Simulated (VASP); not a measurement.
# Ba3Bi2 (P-3m1) in VASP: notebook

Runs on Ba3Bi2. Level: PBE. Tasks: single point.

Everything below comes from runs of VASP 6.6.1. Logs are shortened: lines on timing, memory, paths and dates and some standing lists are left out, and cuts for length are marked.

### 1 The cell of the first run

Symmetry: P-3m1, No. 164, trigonal system. Conventional cell: a = 7.325 Å, b = 7.325 Å, c = 13.292 Å, α = 90.00°, β = 90.00°, γ = 120.00°. Ba (site symmetry 3m) has 3 Bi at 3.42 Å and 3 Ba at 4.49 Å within 4.5 Å. Ba (site symmetry 2/m) has 2 Bi at 3.66 Å and 6 Ba at 3.66 to 4.49 Å within 4.8 Å. Within 4.8 Å of Ba (site symmetry -3m) lie 6 Bi at 3.66 Å. Bi (site symmetry 2/m) has 4 Ba at 3.42 to 3.66 Å and 4 Bi at 3.66 Å within 4.5 Å. Bi (site symmetry -3m) has 6 Ba at 3.66 Å within 4.8 Å.

The cell was generated, and may not be a known phase.

### 2 Single point, PBE

File INCAR:

```
ALGO = Fast ; EDIFF = 1E-6
ENCUT = 520 ; GGA = PE
ISIF = 2 ; ISMEAR = 0
LASPH = True ; LCHARG = False
LREAL = False ; LWAVE = False
NBANDS = 71 ; NELM = 100
PREC = Accurate ; SIGMA = 0.2
```

File KPOINTS:

```
k-points
0
Gamma
  3 3 2
```

File POSCAR:

```
Ba3Bi2
1.0
    7.3254406016      0.0000000000      0.0000000000
   -3.6627203008      6.3440176549      0.0000000000
    0.0000000000      0.0000000000     13.2919263937
Ba Bi
6 4
Direct
    0.3333333333      0.6666666667      0.7022283160
    0.6666666667      0.3333333333      0.2977716840
    0.5000000000      0.0000000000      0.0000000000
    0.0000000000      0.5000000000      0.0000000000
    0.5000000000      0.5000000000      0.0000000000
    0.0000000000      0.0000000000      0.5000000000
    0.5000000000      0.0000000000      0.5000000000
    0.0000000000      0.5000000000      0.5000000000
    0.5000000000      0.5000000000      0.5000000000
    0.0000000000      0.0000000000      0.0000000000
```

Potentials or basis: VASP PAW PBE potentials, release 64 (Ba_sv, Bi_d).

The run is started by

```bash
cat potpaw_PBE.64/Ba_sv/POTCAR potpaw_PBE.64/Bi_d/POTCAR > POTCAR
mpirun -np 1 vasp_std > vasp.out
```

OUTCAR:

```text
EDIFF = 1E-6
   ENCUT = 520
   GGA = PE
   ISIF = 2
   ISMEAR = 0
   LASPH = True
   LREAL = False
   NELM = 100
   PREC = Accurate

 ion  position               nearest neighbor table
   1  0.333  0.667  0.702-   8 3.42   7 3.42   9 3.42   4 4.49   3 4.49   5 4.49
   2  0.667  0.333  0.298-   8 3.42   7 3.42   9 3.42   4 4.49   3 4.49   5 4.49
   3  0.500  0.000  0.000-  10 3.66  10 3.66   4 3.66   5 3.66   5 3.66   4 3.66   1 4.49   2 4.49

   4  0.000  0.500  0.000-   5 3.66   5 3.66  10 3.66  10 3.66   3 3.66   3 3.66   1 4.49   2 4.49

   5  0.500  0.500  0.000-   4 3.66   4 3.66  10 3.66   3 3.66   3 3.66  10 3.66   1 4.49   2 4.49

   6  0.000  0.000  0.500-   7 3.66   7 3.66   9 3.66   8 3.66   8 3.66   9 3.66
   7  0.500  0.000  0.500-   1 3.42   2 3.42   6 3.66   6 3.66   9 3.66   9 3.66   8 3.66   8 3.66

   8  0.000  0.500  0.500-   1 3.42   2 3.42   9 3.66   9 3.66   6 3.66   6 3.66   7 3.66   7 3.66

   9  0.500  0.500  0.500-   1 3.42   2 3.42   8 3.66   8 3.66   6 3.66   7 3.66   7 3.66   6 3.66

  10  0.000  0.000  0.000-   3 3.66   3 3.66   5 3.66   4 3.66   4 3.66   5 3.66

  LATTYP: Found a hexagonal cell.
 ALAT       =     7.3254406016
 C/A-ratio  =     1.8144883177

  Lattice vectors:

 A1 = (   7.3254406016,   0.0000000000,   0.0000000000)
 A2 = (  -3.6627203008,   6.3440176549,   0.0000000000)
 A3 = (   0.0000000000,   0.0000000000,  13.2919263937)

Analysis of symmetry for initial positions (statically):
=====================================================================
 Subroutine PRICEL returns:
 Original cell was already a primitive cell.

 Routine SETGRP: Setting up the symmetry group for a
 hexagonal supercell.

 Subroutine GETGRP returns: Found 12 space group operations
 (whereof 12 operations were pure point group operations)
 out of a pool of 24 trial point group operations.

The static configuration has the point symmetry D_3d.

Analysis of symmetry for dynamics (positions and initial velocities):
=====================================================================
 Subroutine PRICEL returns:
 Original cell was already a primitive cell.

 Routine SETGRP: Setting up the symmetry group for a
 hexagonal supercell.

 Subroutine GETGRP returns: Found 12 space group operations
 (whereof 12 operations were pure point group operations)
 out of a pool of 24 trial point group operations.

The dynamic configuration has the point symmetry D_3d.

 Subroutine INISYM returns: Found 12 space group operations
 (whereof 12 operations are pure point group operations),
 and found     1 'primitive' translations

----------------------------------------------------------------------------------------

                                     Primitive cell

  volume of cell :     617.7120

  direct lattice vectors                    reciprocal lattice vectors
     7.325440602  0.000000000  0.000000000     0.136510560  0.078814409  0.000000000
    -3.662720301  6.344017655  0.000000000     0.000000000  0.157628817  0.000000000
     0.000000000  0.000000000 13.291926394     0.000000000  0.000000000  0.075233640

  length of vectors
     7.325440602  7.325440602 13.291926394     0.157628817  0.157628817  0.075233640

  position of ions in fractional coordinates (direct lattice)
     0.333333333  0.666666667  0.702228316
     0.666666667  0.333333333  0.297771684
     0.500000000  0.000000000  0.000000000
     1.000000000  0.500000000  0.000000000
     0.500000000  0.500000000  0.000000000
     0.000000000  0.000000000  0.500000000
     0.500000000  0.000000000  0.500000000
     1.000000000  0.500000000  0.500000000
     0.500000000  0.500000000  0.500000000
     0.000000000  0.000000000  0.000000000

  ion indices of the primitive-cell ions
   primitive index   ion index
                 1           1
                 2           2
                 3           3
                 4           4
                 5           5
                 6           6
                 7           7
                 8           8
                 9           9
                10          10

----------------------------------------------------------------------------------------

 KPOINTS: k-points

Automatic generation of k-mesh.
 Grid dimensions read from file:
 generate k-points for:    3    3    2

 Generating k-lattice:

  Cartesian coordinates                     Fractional coordinates (reciprocal lattice)
     0.045503520  0.026271470  0.000000000     0.333333333 -0.000000000  0.000000000
     0.000000000  0.052542939  0.000000000     0.000000000  0.333333333  0.000000000
     0.000000000  0.000000000  0.037616820     0.000000000  0.000000000  0.500000000

  Length of vectors
     0.052542939  0.052542939  0.037616820

  Shift w.r.t. Gamma in fractional coordinates (k-lattice)
     0.000000000  0.000000000  0.000000000

 Subroutine IBZKPT returns following result:
 ===========================================

 Found      6 irreducible k-points:

 Following reciprocal coordinates:
            Coordinates               Weight
  0.000000  0.000000  0.000000      1.000000
  0.333333 -0.000000  0.000000      6.000000
  0.333333  0.333333  0.000000      2.000000
  0.000000  0.000000  0.500000      1.000000
  0.333333 -0.000000  0.500000      6.000000
  0.333333  0.333333  0.500000      2.000000
   k-points           NKPTS =      6   k-points in BZ     NKDIM =      6   number of bands    NBANDS=     71
   number of dos      NEDOS =    301   number of ions     NIONS =     10
   total plane-waves  NPLWV = 291600
   dimension x,y,z NGX =    54 NGY =   54 NGZ =  100
   dimension x,y,z NGXF=   108 NGYF=  108 NGZF=  200
   ions per type =               6   4
   NGX,Y,Z   is equivalent  to a cutoff of  12.25, 12.25, 12.51 a.u.
   NGXF,Y,Z  is equivalent  to a cutoff of  24.51, 24.51, 25.01 a.u.
 SYSTEM =  unknown system
   PREC   = accura    normal or accurate (medium, high low for compatibility)
   ISTART =      0    job   : 0-new  1-cont  2-samecut
   ICHARG =      2    charge: 1-file 2-atom 10-const
   ISPIN  =      1    spin polarized calculation?
   LNONCOLLINEAR =      F non collinear calculations
   LSORBIT =      F    spin-orbit coupling
   LASPH  =      T    aspherical Exc in radial PAW
   ENCUT  =  520.0 eV  38.22 Ry    6.18 a.u.  13.62 13.62 24.71*2*pi/ulx,y,z
   NELM   =    100;   NELMIN=  2; NELMDL= -5     # of ELM steps
   EDIFF  = 0.1E-05   stopping-criterion for ELM
   LREAL  =      F    real-space projection
   EDIFFG = 0.1E-04   stopping-criterion for IOM
   NSW    =      0    number of steps for IOM
   IBRION =     -1    ionic relax: 0-MD 1-quasi-New 2-CG
   NFREE  =      0    steps in history (QN), initial steepest desc. (CG)
   ISIF   =      2    stress and relaxation
   ISYM   =      2    0-nonsym 1-usesym 2-fastsym
   POTIM  = 0.5000    time-step for ionic-motion
   TEBEG  =    0.0;   TEEND  =   0.0 temperature during run
   PSTRESS=    0.0 pullay stress
   NELECT =     120.0000    total number of electrons
   NUPDOWN=      -1.0000    fix difference up-down
   EMIN   =  10.00;   EMAX   =-10.00  energy-range for DOS
   EFERMI =   0.00;   METHOD = LEGACY
   ISMEAR =     0;   SIGMA  =   0.20  broadening in eV -4-tet -1-fermi 0-gaus
   EFERMI_NEDOS =   21; number of points for ismear=-14 and -15
   IALGO  =     68    algorithm
   IMIX   =      4    mixing-type and parameters
     AMIX     =   0.40;   BMIX     =  1.00
     AMIX_MAG =   1.60;   BMIX_MAG =  1.00
  volume/ion in A,a.u.               =      61.77       416.85
  Fermi-wavevector in a.u.,A,eV,Ry     =   0.948142  1.791728 12.231265  0.898973
  Thomas-Fermi vector in A             =   2.076302
   LORBIT       =      0    0 simple, 1 ext, 2 COOP (PROOUT), +10 PAW based schemes
   GGA     = PE    functional components
   LHFCALC =     F    Hartree Fock is set to
   AEXX    =    0.0000 exact exchange contribution
   IVDW    =     0    specifies the selected vdW correction
   LEPSILON=     F    determine dielectric tensor
   LRPA    =     F    only Hartree local field effects (RPA)
 non-spin polarized calculation
 RMM-DIIS sequential band-by-band and
 Gauss-broadening in eV      SIGMA  =   0.20
  energy-cutoff  :      520.00
  volume of cell :      617.71
 maximum number of plane-waves:     16754
 NGX is ok and might be reduce to    54
   NGX = 27   NGY = 27   NGZ = 49

 number of electron     120.0000011 magnetization

 Free energy of the ion-electron system (eV)
  ---------------------------------------------------
  ext. energy  EPLUGINS =         0.00000000
  ---------------------------------------------------
  free energy    TOTEN  =       -28.46519338 eV

  energy without entropy =      -28.22713204  energy(sigma->0) =      -28.34616271

 E-fermi :   1.9253     XC(G=0):  -6.9521

 val. band max:        1.8037679864   @ k =   0.3333  -0.0000   0.5000
 cond. band min:       1.9443138196   @ k =   0.3333   0.3333   0.5000
 fundamental gap:      0.1405458332
 Fermi energy:         1.9253037102

 k-point     1 :       0.0000    0.0000    0.0000
  band No.  band energies     occupation
      1     -27.0000      2.00000
      2     -26.9912      2.00000
      3     -26.9839      2.00000
      4     -26.7862      2.00000
      5     -26.7862      2.00000
      6     -26.7117      2.00000
[... 63 lines left out ...]
     70       3.7458      0.00000
     71       3.8835      0.00000

 k-point     2 :       0.3333   -0.0000    0.0000
  band No.  band energies     occupation
      1     -26.9936      2.00000
      2     -26.9916      2.00000
      3     -26.9476      2.00000
      4     -26.8307      2.00000
      5     -26.7863      2.00000
      6     -26.7113      2.00000
[... 63 lines left out ...]
     70       3.4012      0.00000
     71       3.7624      0.00000

 k-point     3 :       0.3333    0.3333    0.0000
  band No.  band energies     occupation
      1     -26.9923      2.00000
      2     -26.9923      2.00000
      3     -26.8899      2.00000
      4     -26.8899      2.00000
      5     -26.7865      2.00000
      6     -26.7111      2.00000
[... 63 lines left out ...]
     70       3.1969      0.00000
     71       3.4226      0.00000

 k-point     4 :       0.0000    0.0000    0.5000
  band No.  band energies     occupation
      1     -26.9991      2.00000
      2     -26.9929      2.00000
      3     -26.9831      2.00000
      4     -26.7862      2.00000
      5     -26.7862      2.00000
      6     -26.7117      2.00000
[... 63 lines left out ...]
     70       3.6322      0.00000
     71       3.7217      0.00000

 k-point     5 :       0.3333   -0.0000    0.5000
  band No.  band energies     occupation
      1     -26.9927      2.00000
      2     -26.9926      2.00000
      3     -26.9476      2.00000
      4     -26.8307      2.00000
      5     -26.7863      2.00000
      6     -26.7113      2.00000
[... 63 lines left out ...]
     70       3.3280      0.00000
     71       3.4506      0.00000

 k-point     6 :       0.3333    0.3333    0.5000
  band No.  band energies     occupation
      1     -26.9923      2.00000
      2     -26.9923      2.00000
      3     -26.8899      2.00000
      4     -26.8899      2.00000
      5     -26.7865      2.00000
      6     -26.7111      2.00000
[... 63 lines left out ...]
     70       3.2374      0.00000
     71       3.3655      0.00000

------------------------ aborting loop because EDIFF is reached ----------------------------------------

  FORCE on cell =-STRESS in cart. coord.  units (eV):
  Direction    XX          YY          ZZ          XY          YZ          ZX
  --------------------------------------------------------------------------------------
  -------------------------------------------------------------------------------------
  Total        0.8864932      0.8864932      1.4197399      0.0000000     -0.0000000     -0.0000000
  in kB        2.2993227      2.2993227      3.6824200      0.0000000     -0.0000000     -0.0000000
  external PRESSURE =       2.7603551 kB  Pullay stress =       0.0000000 kB

 VOLUME and BASIS-vectors are now :
 -----------------------------------------------------------------------------
  energy-cutoff  :      520.00
  volume of cell :      617.71
      direct lattice vectors                 reciprocal lattice vectors
     7.325440602  0.000000000  0.000000000     0.136510560  0.078814409  0.000000000
    -3.662720301  6.344017655  0.000000000     0.000000000  0.157628817  0.000000000
     0.000000000  0.000000000 13.291926394     0.000000000  0.000000000  0.075233640

 POSITION                                       TOTAL-FORCE (eV/Angst)
 -----------------------------------------------------------------------------------
     -0.00000      4.22935      9.33397         0.000000      0.000000      0.062831
      3.66272      2.11467      3.95796        -0.000000     -0.000000     -0.062831
      3.66272      0.00000      0.00000        -0.000000      0.000000      0.000000
     -1.83136      3.17201      0.00000        -0.000000      0.000000      0.000000
      1.83136      3.17201      0.00000        -0.000000      0.000000      0.000000
      0.00000      0.00000      6.64596        -0.000000      0.000000      0.000000
      3.66272      0.00000      6.64596        -0.000000      0.000000      0.000000
     -1.83136      3.17201      6.64596        -0.000000      0.000000      0.000000
      1.83136      3.17201      6.64596        -0.000000      0.000000      0.000000
      0.00000      0.00000      0.00000        -0.000000      0.000000      0.000000
 -----------------------------------------------------------------------------------
    total drift:                                0.000000      0.000000      0.000000

  FREE ENERGIE OF THE ION-ELECTRON SYSTEM (eV)
  ---------------------------------------------------
  free  energy   TOTEN  =       -28.4651933803 eV

  energy  without entropy=      -28.2271320436  energy(sigma->0) =      -28.34616271
```

It took 21 min on 1 thread of Intel Xeon 8259CL, shared host; peak memory 0.68 GiB.

What came out:

* Free energy: -28.4652 eV
* Pressure: 0.3 GPa
* Largest force: 0.063 eV/Å
* Band gap on the k mesh: zero (bands 60 and 61 overlap by 0.06 eV)

Forces in eV/Å, atoms in the order of the input:
```
Ba   0.000  0.000  0.063
Ba   0.000  0.000 -0.063
Ba   0.000  0.000  0.000
Ba   0.000  0.000  0.000
Ba   0.000  0.000  0.000
Ba   0.000  0.000  0.000
Bi   0.000  0.000  0.000
Bi   0.000  0.000  0.000
Bi   0.000  0.000  0.000
Bi   0.000  0.000  0.000
```

Stress tensor (GPa, compression positive):
```
0.23 0.00 0.00
0.00 0.23 0.00
0.00 0.00 0.37
```

Levels at points of the mesh, in eV from the Fermi level:
| k point | band 56 | band 57 | band 58 | band 59 | band 60 | band 61 | band 62 | band 63 |
| --- | --- | --- | --- | --- | --- | --- | --- | --- |
| (0.00, 0.00, 0.00) | -0.78 | -0.60 | -0.59 | -0.59 | -0.42 | 0.06 | 0.06 | 0.53 |
| (0.00, 0.00, 0.50) | -0.76 | -0.64 | -0.64 | -0.53 | 0.08 | 0.08 | 0.09 | 0.43 |

Caveat: spin-orbit coupling is left out, which moves the levels of the heavy elements.

[end of part 1 of 2]

The gap in the log of VASP goes by the Fermi energy; the results here count the filled bands.